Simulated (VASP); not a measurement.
Input of a VASP 6.6.1 run:

INCAR

```
SYSTEM = BaMg2B2
PREC     = Accurate       ! precision mode
ENCUT    = 600            ! plane-wave cutoff, eV
EDIFF    = 1E-6           ! SCF threshold, eV
ISMEAR   = 0              ! smearing method
SIGMA    = 0.1            ! smearing width, eV
LREAL    = .FALSE.        ! projectors in reciprocal space
LASPH    = .TRUE.         ! aspherical terms in the spheres
NELM     = 80             ! most SCF steps
ALGO     = Fast           ! electronic algorithm
ISIF     = 3              ! what is computed and relaxed
LWAVE    = .FALSE.        ! write WAVECAR
LCHARG   = .FALSE.        ! write CHGCAR
GGA      = PE             ! functional
IBRION   = 2              ! ionic algorithm
NSW      = 100            ! ionic steps
EDIFFG   = -0.01          ! ionic threshold
```

The input KPOINTS:

```
regular mesh
0
G
  10 10 10
  0 0 0
```

Contents of POSCAR:

```
BaMg2B2
1.0
    0.0000000000      3.1431649986      4.6722110265
    3.1196048728      0.0000000000      4.6722110265
    3.1196048728      3.1431649986      0.0000000000
Ba Mg B
1 2 2
Direct
    0.0000000000      0.0000000000      0.0000000000
    0.2500000000      0.2500000000      0.2500000000
    0.7500000000      0.7500000000      0.7500000000
    0.5886187828      0.5886187828      0.4113812172
    0.4113812172      0.4113812172      0.5886187828
```

Potentials or basis: VASP PAW PBE potentials, release 64 (Ba_sv, Mg, B).

Command:

```sh
$ cat potpaw_PBE.64/Ba_sv/POTCAR potpaw_PBE.64/Mg/POTCAR potpaw_PBE.64/B/POTCAR > POTCAR
$ mpirun -np 1 vasp_std > vasp.out
```

Q: Predict the space group after relaxing (to 0.1 Å).

A: I4/mmm (No. 139).

Q: What does it give for the relaxed volume?

A: 18.42 Å³/atom.

Q: What does it give for the band gap on the k mesh?

A: Zero (bands 10 and 11 overlap by 1.64 eV).

Q: Estimate the relaxed cell.

A: a = 5.619 Å, b = 5.620 Å, c = 4.446 Å, α = 66.68°, β = 66.71°, γ = 46.61°.

Stress tensor (GPa, compression positive):
```
 0.00  0.00  0.00
 0.00  0.07  0.00
 0.00  0.00 -0.05
```

Caveat: spin-orbit coupling is left out, which moves the levels of the heavy elements.

Time and hardware: the PBE cell relaxation behind this (5 atoms in its input) took 13 min on one MPI rank of Intel Xeon 6975P-C (Granite Rapids). The host was shared with other jobs, which can slow a run.
